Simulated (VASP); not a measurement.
Runs of VASP 6.6.1 on CoPdO2. The structure is that of space group R-3m (No. 166), or close to it. The cells are those of the table. 

```csv
task,cell,k mesh,cutoff (eV),smearing,gap on the mesh (eV),pressure (GPa),largest force (eV/Å)
single point,"a = 6.095 Å, angles 26.7°, 4 atoms",12 × 12 × 12,520,gaussian 0.15 eV,none,(b),0.02
single point,"a = 6.102 Å, angles 26.7°, 4 atoms",9 × 9 × 9,520,gaussian 0.1 eV,none,(a),0.03
relaxation of cell and atoms,"relaxed from a = 6.182 Å, angles 26.6°, 4 atoms",9 × 9 × 9,600,gaussian 0.1 eV,none,-0.2,0.03
single point,"a = 6.095 Å, angles 26.7°, 4 atoms",18 × 18 × 18,520,gaussian 0.1 eV,none,-0.1,0.04
```

Alike in all rows: level PBEsol; potentials or basis VASP PAW PBE potentials, release 64 (Co, Pd, O); no spin polarisation.

Estimate the missing entries.

(a) -0.3; (b) 0.2.

Caveats: the PAW data sets were made with another functional, which shifts forces and pressure a little; an odd number of electrons without spin polarisation forces a metal; a magnetic or distorted state may lie lower; the run has no spin polarisation; semilocal functionals often make such compounds metallic where correlation or magnetic order opens a gap, which also shifts bond lengths; the relaxation stopped at a loose force limit of 0.05 eV/Å, so its end isn't a converged minimum (some runs).

A k mesh can miss the band edges, and the runs leave out spin-orbit coupling on Pd.

A gap of «none» marks levels without a gap at the run's occupations.

Wall time of the runs with 4 atoms in the input: PBEsol cell relaxation, 9.5 min; PBEsol single point (3 runs), 3.5 to 19 min each. They ran on one MPI rank of various Intel Xeon processors. Launch command: `mpirun -np 1 vasp_std > vasp.out`. The times give a sense of scale, and aren't a controlled comparison. The hosts were shared with other jobs, which can slow a run.
